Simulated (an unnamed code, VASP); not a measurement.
## ZnSn2N2: VASP beside the unnamed code

```
Zn Sn N
1.0
     2.73341    1.57814    4.53590
    -2.73341    1.57814    4.53590
     0.00000   -3.15627    4.53590
Zn Sn N
1 2 2
Cartesian
  0.0000 0.0000 0.0000
  0.0000 0.0000 10.8628
  0.0000 0.0000 2.7449
  0.0000 0.0000 7.3623
  0.0000 0.0000 6.2454
```

Alike in both runs: functional PBE; k mesh 12 × 12 × 12; occupations gaussian, width 0.1 eV; no spin polarisation.

The unnamed code relaxed the structure, and its values are those at the end. VASP's run is a single point on that final structure, the one shown.

```csv
,VASP,unnamed code
version,VASP 6.6.1,unnamed code
potentials or method,"VASP PAW PBE potentials, release 64 (Zn, Sn_d, N)","scalar-relativistic, plane waves, PAW"
plane-wave cutoff (eV),520,420
valence electrons in the cell,50,50
```

The unnamed code gave:

```
gap on the k mesh at the Fermi level (eV) : none
pressure (GPa)                            : 0.0
rms of the force components (eV/Å)        : 0.001
```

Question: Estimate VASP's values.

Answer: gap on the k mesh at the Fermi level (eV): none; pressure (GPa): 0.7; rms of the force components (eV/Å): 0.526.

A gap of «none» marks a metal or a gap that the smearing closes.

Noted on VASP's run: the standard files for N, O and F lose accuracy on very short bonds.

Cost of the runs:

|  | VASP | unnamed code |
| --- | --- | --- |
| wall time | not given | 96 s |
| run on | 1 core | 1 thread |
| processor | Intel Xeon Platinum 8488C (Sapphire Rapids) | Intel Xeon 6975P-C (Granite Rapids) |
| launch command | `mpirun -np 1 vasp_std > vasp.out` | `dft run input.yaml --threads 1 --pin off --max-ram 2560MiB --backend cpu --events-out ev --progress --plain --runs-dir out` |

Each time is that of a single run on a host shared with other jobs, which can slow it. The unnamed code's time covers its whole relaxation, of 5 steps. The unnamed code was a development build. These times show the scale of the cost.
